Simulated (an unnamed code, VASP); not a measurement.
**One calculation of Ta4Br, two programs**

```
Ta Br
1.0
    -2.41294    2.70821    4.21506
     2.41294   -2.70821    4.21506
     2.41294    2.70821   -4.21506
Ta Br
4 1
Direct
  0.58365 0.33579 0.24786
  0.08792 0.33579 0.75214
  0.91208 0.66421 0.24786
  0.41635 0.66421 0.75214
  0.00000 0.00000 0.00000
```

Change from the starting cell: species swapped into the CrB4 type (Immm, No. 71).

Alike in both runs: task single point; functional PBE; k mesh 6 × 6 × 6; occupations gaussian, width 0.1 eV; collinear spin.

|  | VASP | unnamed code |
| --- | --- | --- |
| version | VASP 6.6.1 | unnamed code |
| potentials or method | VASP PAW PBE potentials, release 64 (Ta_pv, Br) | scalar-relativistic, plane waves, PAW |
| plane-wave cutoff (eV) | 520 | 420 |
| valence electrons in the cell | 51 | 59 |

VASP gave:

- gap on the k mesh at the Fermi level (eV): none
- pressure (GPa): 0.0
- traceless stress, the component that is largest in VASP (GPa): -0.15
- rms of the force components (eV/Å): 0.006
- net moment per atom (μB): 0.00

Task: Which values does the unnamed code return?

Result: gap on the k mesh at the Fermi level (eV): none; pressure (GPa): -0.1; traceless stress, the component that is largest in VASP (GPa): -0.12; rms of the force components (eV/Å): 0.006; net moment per atom (μB): 0.00.

Atom by atom the forces differ by 0.001 eV/Å (rms over components). A gap of «none» marks a metal or a gap that the smearing closes. VASP's potentials hold 51 valence electrons a cell and the unnamed code's 59, so a difference there can come from the potentials and not from the codes. The unnamed code's warnings: seeded moment not kept.

Neither program's run includes spin-orbit coupling.

Cost of the runs:

|  | VASP | unnamed code |
| --- | --- | --- |
| wall time | not given | 34 s |
| run on | 1 core | 1 thread |
| processor | Intel Xeon Platinum 8259CL (Skylake/Cascade Lake) | Arm Neoverse V2 |
| launch command | `mpirun -np 1 vasp_std > vasp.out` | `dft run input.yaml --threads 1 --pin off --max-ram 2560MiB --backend cpu --events-out ev --progress --plain --runs-dir out` |

Each time is that of a single run on a host shared with other jobs, which can slow it. A run may also have computed things that aren't shown. The unnamed code was a development build.
